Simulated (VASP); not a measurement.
# O (Pm-3m) in VASP: single point with LDA

Aim: the single point of O with LDA.

Everything below comes from runs of VASP 6.6.1. Logs are shortened: lines on timing, memory, paths and dates and some standing lists are left out, and cuts for length are marked.

## (1) The cell of the first run

It takes space group Pm-3m (No. 221, cubic). Conventional cell: a = 4.428 Å, b = 4.428 Å, c = 4.428 Å, α = 90.00°, β = 90.00°, γ = 90.00°. Within 4.1 Å of O (site symmetry 4/mmm) lie 8 O at 3.13 Å.

## (2) Single point, LDA

Contents of INCAR:

```
SYSTEM = O
PREC = Accurate ; ENCUT = 600
EDIFF = 1E-6 ; ISMEAR = 1
SIGMA = 0.05 ; LREAL = .FALSE.
LASPH = .TRUE. ; NELM = 120
ALGO = Normal ; ISIF = 2
LWAVE = .FALSE. ; LCHARG = .FALSE.
GGA = CA ; NBANDS = 16
GGA_COMPAT = .FALSE.
```

Contents of KPOINTS:

```
regular mesh
0
G
  5 5 5
  0 0 0
```

Contents of POSCAR:

```
O
1.0
    4.4281130000      0.0000000000      0.0000000000
    0.0000000000      4.4281130000      0.0000000000
    0.0000000000      0.0000000000      4.4281130000
O
3
Direct
    0.0000000000      0.5000000000      0.0000000000
    0.5000000000      0.0000000000      0.0000000000
    0.0000000000      0.0000000000      0.5000000000
```

Potentials or basis: VASP PAW LDA potentials, release 64 (O).

Launch:

```bash
cat potpaw_LDA.64/O/POTCAR > POTCAR
mpirun -np 1 vasp_std > vasp.out
```

OUTCAR:

```text
SYSTEM = O
   PREC = Accurate
   ENCUT = 600
   EDIFF = 1E-6
   ISMEAR = 1
   LREAL = .FALSE.
   LASPH = .TRUE.
   NELM = 120
   ISIF = 2
   GGA = CA

 ion  position               nearest neighbor table
   1  0.000  0.500  0.000-
   2  0.500  0.000  0.000-
   3  0.000  0.000  0.500-

  LATTYP: Found a simple cubic cell.
 ALAT       =     4.4281130000

  Lattice vectors:

 A1 = (   4.4281130000,   0.0000000000,   0.0000000000)
 A2 = (   0.0000000000,   4.4281130000,   0.0000000000)
 A3 = (   0.0000000000,   0.0000000000,   4.4281130000)

Analysis of symmetry for initial positions (statically):
=====================================================================
 Subroutine PRICEL returns:
 Original cell was already a primitive cell.

 Routine SETGRP: Setting up the symmetry group for a
 simple cubic supercell.

 Subroutine GETGRP returns: Found 48 space group operations
 (whereof 48 operations were pure point group operations)
 out of a pool of 48 trial point group operations.

The static configuration has the point symmetry O_h .

Analysis of symmetry for dynamics (positions and initial velocities):
=====================================================================
 Subroutine PRICEL returns:
 Original cell was already a primitive cell.

 Routine SETGRP: Setting up the symmetry group for a
 simple cubic supercell.

 Subroutine GETGRP returns: Found 48 space group operations
 (whereof 48 operations were pure point group operations)
 out of a pool of 48 trial point group operations.

The dynamic configuration has the point symmetry O_h .

 Subroutine INISYM returns: Found 48 space group operations
 (whereof 48 operations are pure point group operations),
 and found     1 'primitive' translations

----------------------------------------------------------------------------------------

                                     Primitive cell

  volume of cell :      86.8273

  direct lattice vectors                    reciprocal lattice vectors
     4.428113000  0.000000000  0.000000000     0.225829829  0.000000000  0.000000000
     0.000000000  4.428113000  0.000000000     0.000000000  0.225829829  0.000000000
     0.000000000  0.000000000  4.428113000     0.000000000  0.000000000  0.225829829

  length of vectors
     4.428113000  4.428113000  4.428113000     0.225829829  0.225829829  0.225829829

  position of ions in fractional coordinates (direct lattice)
     0.000000000  0.500000000  0.000000000
     0.500000000  0.000000000  0.000000000
     0.000000000  0.000000000  0.500000000

  ion indices of the primitive-cell ions
   primitive index   ion index
                 1           1
                 2           2
                 3           3

----------------------------------------------------------------------------------------

 KPOINTS: regular mesh

Automatic generation of k-mesh.
 Grid dimensions read from file:
 generate k-points for:    5    5    5

 Generating k-lattice:

  Cartesian coordinates                     Fractional coordinates (reciprocal lattice)
     0.045165966  0.000000000  0.000000000     0.200000000  0.000000000  0.000000000
     0.000000000  0.045165966  0.000000000     0.000000000  0.200000000  0.000000000
     0.000000000  0.000000000  0.045165966     0.000000000  0.000000000  0.200000000

  Length of vectors
     0.045165966  0.045165966  0.045165966

  Shift w.r.t. Gamma in fractional coordinates (k-lattice)
     0.000000000  0.000000000  0.000000000

 Subroutine IBZKPT returns following result:
 ===========================================

 Found     10 irreducible k-points:

 Following reciprocal coordinates:
            Coordinates               Weight
  0.000000  0.000000  0.000000      1.000000
  0.200000  0.000000  0.000000      6.000000
  0.400000  0.000000  0.000000      6.000000
  0.200000  0.200000  0.000000     12.000000
  0.400000  0.200000  0.000000     24.000000
  0.400000  0.400000  0.000000     12.000000
  0.200000  0.200000  0.200000      8.000000
  0.400000  0.200000  0.200000     24.000000
  0.400000  0.400000  0.200000     24.000000
  0.400000  0.400000  0.400000      8.000000
   k-points           NKPTS =     10   k-points in BZ     NKDIM =     10   number of bands    NBANDS=     16
   number of dos      NEDOS =    301   number of ions     NIONS =      3
   total plane-waves  NPLWV =  46656
   dimension x,y,z NGX =    36 NGY =   36 NGZ =   36
   dimension x,y,z NGXF=    72 NGYF=   72 NGZF=   72
   ions per type =               3
   NGX,Y,Z   is equivalent  to a cutoff of  13.52, 13.52, 13.52 a.u.
   NGXF,Y,Z  is equivalent  to a cutoff of  27.03, 27.03, 27.03 a.u.
 SYSTEM =  O
   PREC   = accura    normal or accurate (medium, high low for compatibility)
   ISTART =      0    job   : 0-new  1-cont  2-samecut
   ICHARG =      2    charge: 1-file 2-atom 10-const
   ISPIN  =      1    spin polarized calculation?
   LNONCOLLINEAR =      F non collinear calculations
   LSORBIT =      F    spin-orbit coupling
   LASPH  =      T    aspherical Exc in radial PAW
   ENCUT  =  600.0 eV  44.10 Ry    6.64 a.u.   8.84  8.84  8.84*2*pi/ulx,y,z
   NELM   =    120;   NELMIN=  2; NELMDL= -5     # of ELM steps
   EDIFF  = 0.1E-05   stopping-criterion for ELM
   LREAL  =      F    real-space projection
   EDIFFG = 0.1E-04   stopping-criterion for IOM
   NSW    =      0    number of steps for IOM
   IBRION =     -1    ionic relax: 0-MD 1-quasi-New 2-CG
   NFREE  =      0    steps in history (QN), initial steepest desc. (CG)
   ISIF   =      2    stress and relaxation
   ISYM   =      2    0-nonsym 1-usesym 2-fastsym
   POTIM  = 0.5000    time-step for ionic-motion
   TEBEG  =    0.0;   TEEND  =   0.0 temperature during run
   PSTRESS=    0.0 pullay stress
   NELECT =      18.0000    total number of electrons
   NUPDOWN=      -1.0000    fix difference up-down
   EMIN   =  10.00;   EMAX   =-10.00  energy-range for DOS
   EFERMI =   0.00;   METHOD = LEGACY
   ISMEAR =     1;   SIGMA  =   0.05  broadening in eV -4-tet -1-fermi 0-gaus
   EFERMI_NEDOS =   21; number of points for ismear=-14 and -15
   IALGO  =     38    algorithm
   IMIX   =      4    mixing-type and parameters
     AMIX     =   0.40;   BMIX     =  1.00
     AMIX_MAG =   1.60;   BMIX_MAG =  1.00
  volume/ion in A,a.u.               =      28.94       195.31
  Fermi-wavevector in a.u.,A,eV,Ry     =   0.968903  1.830961 12.772783  0.938773
  Thomas-Fermi vector in A             =   2.098911
   LORBIT       =      0    0 simple, 1 ext, 2 COOP (PROOUT), +10 PAW based schemes
   GGA     = CA    functional components
   LHFCALC =     F    Hartree Fock is set to
   AEXX    =    0.0000 exact exchange contribution
   IVDW    =     0    specifies the selected vdW correction
   LEPSILON=     F    determine dielectric tensor
   LRPA    =     F    only Hartree local field effects (RPA)
 non-spin polarized calculation
 Methfessel and Paxton  Order N= 1 SIGMA  =   0.05
  energy-cutoff  :      600.00
  volume of cell :       86.83
 maximum number of plane-waves:      2945
 NGX is ok and might be reduce to    36
   NGX = 17   NGY = 17   NGZ = 17

 number of electron      17.9999983 magnetization

 Free energy of the ion-electron system (eV)
  ---------------------------------------------------
  ext. energy  EPLUGINS =         0.00000000
  ---------------------------------------------------
  free energy    TOTEN  =        -2.96604347 eV

  energy without entropy =       -2.96791974  energy(sigma->0) =       -2.96666890

 E-fermi :  -6.8088     XC(G=0):  -6.5479

 val. band max:       -6.8109228703   @ k =   0.4000   0.4000   0.2000
 cond. band min:      -6.7659834904   @ k =   0.2000   0.2000   0.2000
 fundamental gap:      0.0449393799
 Fermi energy:        -6.8088287243

 k-point     1 :       0.0000    0.0000    0.0000
  band No.  band energies     occupation
      1     -21.9951      2.00000
      2     -21.5205      2.00000
      3     -21.5205      2.00000
      4      -7.7494      2.00000
      5      -7.7494      2.00000
      6      -7.7494      2.00000
[... 8 lines left out ...]
     15       7.9041      0.00000
     16       7.9041      0.00000

 k-point     2 :       0.2000    0.0000    0.0000
  band No.  band energies     occupation
      1     -21.9555      2.00000
      2     -21.5604      2.00000
      3     -21.5190      2.00000
      4      -7.6843      2.00000
      5      -7.6843      2.00000
      6      -7.6794      2.00000
[... 8 lines left out ...]
     15       7.1519      0.00000
     16       8.2175      0.00000

 k-point     3 :       0.4000    0.0000    0.0000
  band No.  band energies     occupation
      1     -21.8631      2.00000
      2     -21.6536      2.00000
      3     -21.5166      2.00000
      4      -7.5461      2.00000
      5      -7.5461      2.00000
      6      -7.4638      2.00000
[... 8 lines left out ...]
     15       7.5257      0.00000
     16       8.8252      0.00000

 k-point     4 :       0.2000    0.2000    0.0000
  band No.  band energies     occupation
      1     -21.9186      2.00000
      2     -21.5742      2.00000
      3     -21.5401      2.00000
      4      -7.7671      2.00000
      5      -7.6185      2.00000
      6      -7.4939      2.00000
[... 8 lines left out ...]
     15       6.5239      0.00000
     16       7.7944      0.00000

 k-point     5 :       0.4000    0.2000    0.0000
  band No.  band energies     occupation
      1     -21.8313      2.00000
      2     -21.6523      2.00000
      3     -21.5459      2.00000
      4      -7.7018      2.00000
      5      -7.4749      2.00000
      6      -7.4243      2.00000
[... 8 lines left out ...]
     15       6.9404      0.00000
     16       7.6856      0.00000

 k-point     6 :       0.4000    0.4000    0.0000
  band No.  band energies     occupation
      1     -21.7527      2.00000
      2     -21.6590      2.00000
      3     -21.6118      2.00000
      4      -7.7887      2.00000
      5      -7.6441      2.00000
      6      -7.3027      2.00000
[... 8 lines left out ...]
     15       5.5424      0.00000
     16       6.7867      0.00000

 k-point     7 :       0.2000    0.2000    0.2000
  band No.  band energies     occupation
      1     -21.8848      2.00000
      2     -21.5725      2.00000
      3     -21.5725      2.00000
      4      -7.8613      2.00000
      5      -7.4633      2.00000
      6      -7.4633      2.00000
[... 8 lines left out ...]
     15       6.7894      0.00000
     16       6.7894      0.00000

 k-point     8 :       0.4000    0.2000    0.2000
  band No.  band energies     occupation
      1     -21.8042      2.00000
      2     -21.6509      2.00000
      3     -21.5697      2.00000
      4      -7.8700      2.00000
      5      -7.4790      2.00000
      6      -7.4018      2.00000
[... 8 lines left out ...]
     15       7.0158      0.00000
     16       7.3737      0.00000

 k-point     9 :       0.4000    0.4000    0.2000
  band No.  band energies     occupation
      1     -21.7373      2.00000
      2     -21.6569      2.00000
      3     -21.6228      2.00000
      4      -8.0048      2.00000
      5      -7.6472      2.00000
      6      -7.4223      2.00000
[... 8 lines left out ...]
     15       5.8411      0.00000
     16       7.0197      0.00000

 k-point    10 :       0.4000    0.4000    0.4000
  band No.  band energies     occupation
      1     -21.6995      2.00000
      2     -21.6534      2.00000
      3     -21.6534      2.00000
      4      -8.2226      2.00000
      5      -7.6457      2.00000
      6      -7.6213      2.00000
[... 8 lines left out ...]
     15       6.6262      0.00000
     16       6.6262      0.00000

------------------------ aborting loop because EDIFF is reached ----------------------------------------

  FORCE on cell =-STRESS in cart. coord.  units (eV):
  Direction    XX          YY          ZZ          XY          YZ          ZX
  --------------------------------------------------------------------------------------
  -------------------------------------------------------------------------------------
  Total       -5.0244588     -5.0244588     -5.0244588      0.0000000     -0.0000000     -0.0000000
  in kB      -92.7136727    -92.7136727    -92.7136727      0.0000000     -0.0000000     -0.0000000
  external PRESSURE =     -92.7136727 kB  Pullay stress =       0.0000000 kB

 VOLUME and BASIS-vectors are now :
 -----------------------------------------------------------------------------
  energy-cutoff  :      600.00
  volume of cell :       86.83
      direct lattice vectors                 reciprocal lattice vectors
     4.428113000  0.000000000  0.000000000     0.225829829  0.000000000  0.000000000
     0.000000000  4.428113000  0.000000000     0.000000000  0.225829829  0.000000000
     0.000000000  0.000000000  4.428113000     0.000000000  0.000000000  0.225829829

 POSITION                                       TOTAL-FORCE (eV/Angst)
 -----------------------------------------------------------------------------------
      0.00000      2.21406      0.00000         0.000000      0.000000      0.000000
      2.21406      0.00000      0.00000         0.000000      0.000000      0.000000
      0.00000      0.00000      2.21406         0.000000      0.000000      0.000000
 -----------------------------------------------------------------------------------
    total drift:                                0.000000      0.000000     -0.000000

  FREE ENERGIE OF THE ION-ELECTRON SYSTEM (eV)
  ---------------------------------------------------
  free  energy   TOTEN  =        -2.9660434733 eV

  energy  without entropy=       -2.9679197449  energy(sigma->0) =       -2.96666890
```

It took 5 s on 1 thread of Intel Xeon 6975P-C (Granite Rapids), shared host; peak memory 0.15 GiB.

What came out:

* Free energy: -2.9660 eV
* Pressure: -9.3 GPa
* Band gap on the k mesh: zero (band 9 reaches -6.72 eV, above the bottom of band 10 at -6.96 eV)
